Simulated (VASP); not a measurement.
# Cu (I4/mmm) in VASP: further runs, part 2 of 2

VASP 6.6.1. Earlier steps stand in the parts before.

## 4. Single point, r2SCAN (biaxial strain in the a-b plane: -2.0 %)

POSCAR

```
Cu
1.0
    2.8374745710      0.0000000000      0.0000000000
    0.0000000000      2.8374745710      0.0000000000
    0.0000000000      0.0000000000      2.7714915851
Cu
2
Direct
    0.0000000000      0.0000000000      0.0000000000
    0.5000000000      0.5000000000      0.5000000000
```

INCAR.step1

```
  PREC = Accurate
  ENCUT = 520
  ISMEAR = 0
  SIGMA = 0.1
  LREAL = False
  LASPH = True
  NELM = 80
  NBANDS = 18
  GGA = PE
  ALGO = Normal
  EDIFF = 1E-4
  LWAVE = True
  LCHARG = False
```

INCAR.step2

```
  PREC = Accurate
  ENCUT = 520
  EDIFF = 1E-7
  ISMEAR = 0
  SIGMA = 0.1
  LREAL = False
  LASPH = True
  NELM = 80
  ALGO = Normal
  ISIF = 2
  LWAVE = False
  LCHARG = False
  METAGGA = R2SCAN
  LMIXTAU = True
  NBANDS = 18
  ISTART = 1
```

KPOINTS

```
regular mesh
0
Gamma
  18 18 18
```

Potentials or basis: VASP PAW PBE potentials, release 64 (Cu).

Run with:

```sh
$ cat potpaw_PBE.64/Cu/POTCAR > POTCAR
$ cp INCAR.step1 INCAR
$ mpirun -np 1 vasp_std > vasp.out
$ cp INCAR.step2 INCAR
$ mpirun -np 1 vasp_std > vasp.out
```

OUTCAR:

```text
PREC = Accurate
   ENCUT = 520
   EDIFF = 1E-7
   ISMEAR = 0
   LREAL = False
   LASPH = True
   NELM = 80
   ISIF = 2
   METAGGA = R2SCAN
   ISTART = 1

 ion  position               nearest neighbor table
   1  0.000  0.000  0.000-   2 2.44   2 2.44   2 2.44   2 2.44   2 2.44   2 2.44   2 2.44   2 2.44

   2  0.500  0.500  0.500-   1 2.44   1 2.44   1 2.44   1 2.44   1 2.44   1 2.44   1 2.44   1 2.44

  LATTYP: Found a simple tetragonal cell.
 ALAT       =     2.8374745710
 C/A-ratio  =     0.9767458759

[... 715 lines left out ...]

  FORCE on cell =-STRESS in cart. coord.  units (eV):
  Direction    XX          YY          ZZ          XY          YZ          ZX
  --------------------------------------------------------------------------------------
  -------------------------------------------------------------------------------------
  Total        0.7885935      0.7885935      0.7704995      0.0000000     -0.0000000      0.0000000
  in kB       56.6221334     56.6221334     55.3229594      0.0000000     -0.0000000      0.0000000
  external PRESSURE =      56.1890754 kB  Pullay stress =       0.0000000 kB

 VOLUME and BASIS-vectors are now :
 -----------------------------------------------------------------------------
  energy-cutoff  :      520.00
  volume of cell :       22.31
      direct lattice vectors                 reciprocal lattice vectors
     2.837474571  0.000000000  0.000000000     0.352426066  0.000000000  0.000000000
     0.000000000  2.837474571  0.000000000     0.000000000  0.352426066  0.000000000
     0.000000000  0.000000000  2.771491585     0.000000000  0.000000000  0.360816538

 POSITION                                       TOTAL-FORCE (eV/Angst)
 -----------------------------------------------------------------------------------
      0.00000      0.00000      0.00000         0.000000      0.000000     -0.000000
      1.41874      1.41874      1.38575        -0.000000      0.000000      0.000000
 -----------------------------------------------------------------------------------
    total drift:                                0.000000      0.000000     -0.000000

  FREE ENERGIE OF THE ION-ELECTRON SYSTEM (eV)
  ---------------------------------------------------
  free  energy   TOTEN  =       -21.5695941945 eV

  energy  without entropy=      -21.5657819558  energy(sigma->0) =      -21.56768808
```

It took 3.5 min on 1 thread of Intel Xeon 6975P-C (Granite Rapids), shared host; peak memory 0.29 GiB.

What came out:

| Property | Result |
| --- | --- |
| Free energy | -21.5696 eV |
| Pressure | 5.6 GPa |
| Band gap on the k mesh | zero (bands 11 and 12 overlap by 8.32 eV) |

Levels at points of the mesh, in eV from the Fermi level:
| k point | band 9 | band 10 | band 11 | band 12 | band 13 | band 14 |
| --- | --- | --- | --- | --- | --- | --- |
| (0.00, 0.00, 0.00) | -1.68 | -1.68 | -1.65 | 8.61 | 8.61 | 9.58 |
| (0.50, 0.00, 0.00) | -2.53 | -2.53 | -1.47 | -1.47 | 15.45 | 15.45 |
| (0.50, 0.50, 0.00) | -1.50 | -1.50 | -0.90 | -0.90 | 4.73 | 4.73 |
| (0.00, 0.00, 0.50) | -2.56 | -2.56 | -1.26 | -1.26 | 15.72 | 15.72 |
| (0.50, 0.00, 0.50) | -1.48 | -1.48 | -0.70 | -0.70 | 5.00 | 5.00 |
| (0.50, 0.50, 0.50) | -2.14 | -2.14 | 6.85 | 6.85 | 7.02 | 7.02 |

Caveat: the cell differs from its parent crystal (biaxial strain in the a-b plane: -2.0 %); the cell stands under pressure; the PAW data sets were made with another functional, which shifts forces and pressure a little.

## 5. Single point, r2SCAN (biaxial strain in the a-b plane: -1.0 %)

POSCAR

```
Cu
1.0
    2.8664283932      0.0000000000      0.0000000000
    0.0000000000      2.8664283932      0.0000000000
    0.0000000000      0.0000000000      2.7550598168
Cu
2
Direct
    0.0000000000      0.0000000000      0.0000000000
    0.5000000000      0.5000000000      0.5000000000
```

INCAR.step1

```
SYSTEM = Cu
PREC = Accurate
ENCUT = 520
ISMEAR = 0
SIGMA = 0.1
LREAL = .FALSE.
LASPH = .TRUE.
NELM = 100
NBANDS = 18
GGA = PE
ALGO = Normal
EDIFF = 1E-4
LWAVE = .TRUE.
LCHARG = .FALSE.
```

INCAR.step2

```
SYSTEM = Cu
PREC = Accurate
ENCUT = 520
EDIFF = 1E-6
ISMEAR = 0
SIGMA = 0.1
LREAL = .FALSE.
LASPH = .TRUE.
NELM = 100
ALGO = Normal
ISIF = 2
LWAVE = .FALSE.
LCHARG = .FALSE.
METAGGA = R2SCAN
LMIXTAU = .TRUE.
NBANDS = 18
ISTART = 1
```

KPOINTS

```
Automatic mesh
0
G
  18 18 18
  0 0 0
```

Run with:

```sh
$ cat potpaw_PBE.64/Cu/POTCAR > POTCAR
$ cp INCAR.step1 INCAR
$ mpirun -np 1 vasp_std > vasp.out
$ cp INCAR.step2 INCAR
$ mpirun -np 1 vasp_std > vasp.out
```

Wall time 2.9 min (1 thread of Intel Xeon 6975P-C (Granite Rapids), shared host); peak memory 0.28 GiB.

The run converged. Its results:

```
Free energy            : -21.5784 eV
Pressure               : 3.0 GPa
Band gap on the k mesh : zero (bands 11 and 12 overlap by 8.22 eV)
```

Stress tensor (GPa, compression positive):
```
3.07 0.00 0.00
0.00 3.07 0.00
0.00 0.00 2.78
```

Levels at points of the mesh, in eV from the Fermi level:
| k point | band 8 | band 9 | band 10 | band 11 | band 12 | band 13 | band 14 | band 15 |
| --- | --- | --- | --- | --- | --- | --- | --- | --- |
| (0.00, 0.00, 0.00) | -2.20 | -1.67 | -1.67 | -1.62 | 8.33 | 8.33 | 9.96 | 13.89 |
| (0.50, 0.00, 0.00) | -2.94 | -2.49 | -2.49 | -1.50 | -1.50 | 15.05 | 15.05 | 16.56 |
| (0.50, 0.50, 0.00) | -2.21 | -1.49 | -1.49 | -0.94 | -0.94 | 4.53 | 4.53 | 19.35 |
| (0.00, 0.00, 0.50) | -3.10 | -2.54 | -2.54 | -1.16 | -1.16 | 15.50 | 15.50 | 15.50 |
| (0.50, 0.00, 0.50) | -2.09 | -1.47 | -1.47 | -0.61 | -0.61 | 4.99 | 4.99 | 18.29 |
| (0.50, 0.50, 0.50) | -2.18 | -2.09 | -2.09 | 6.72 | 6.72 | 7.00 | 7.00 | 7.00 |

Caveat: the cell differs from its parent crystal (biaxial strain in the a-b plane: -1.0 %); the PAW data sets were made with another functional, which shifts forces and pressure a little.

## 6. The runs side by side

| potentials or basis | cell | k mesh | cutoff (eV) | gap on the mesh (eV) | pressure (GPa) |
| --- | --- | --- | --- | --- | --- |
| VASP PAW PBE potentials, release 64 (Cu_sv_GW) | a = 2.438 Å, angles 108.0, 108.0, 112.4°, 1 atom, atomic positions A | 20 × 20 × 20 | 900 | none | 4.4 |
| VASP PAW PBE potentials, release 64 (Cu) | a = 2.809, b = 2.809, c = 2.788 Å, 2 atoms, atomic positions B | 18 × 18 × 18 | 520 | none | 8.4 |
| VASP PAW PBE potentials, release 64 (Cu) | a = 2.837, b = 2.837, c = 2.771 Å, 2 atoms, atomic positions B | 18 × 18 × 18 | 520 | none | 5.6 |
| VASP PAW PBE potentials, release 64 (Cu) | a = 2.866, b = 2.866, c = 2.755 Å, 2 atoms, atomic positions B | 18 × 18 × 18 | 520 | none | 3.0 |

Alike in all rows: task single point; level r2SCAN; no spin polarisation; smearing gaussian 0.1 eV.

Caveats: the PAW data sets were made with another functional, which shifts forces and pressure a little; the cell stands under pressure (at least some runs).

Absolute energies hang on the potentials; compare differences alone.
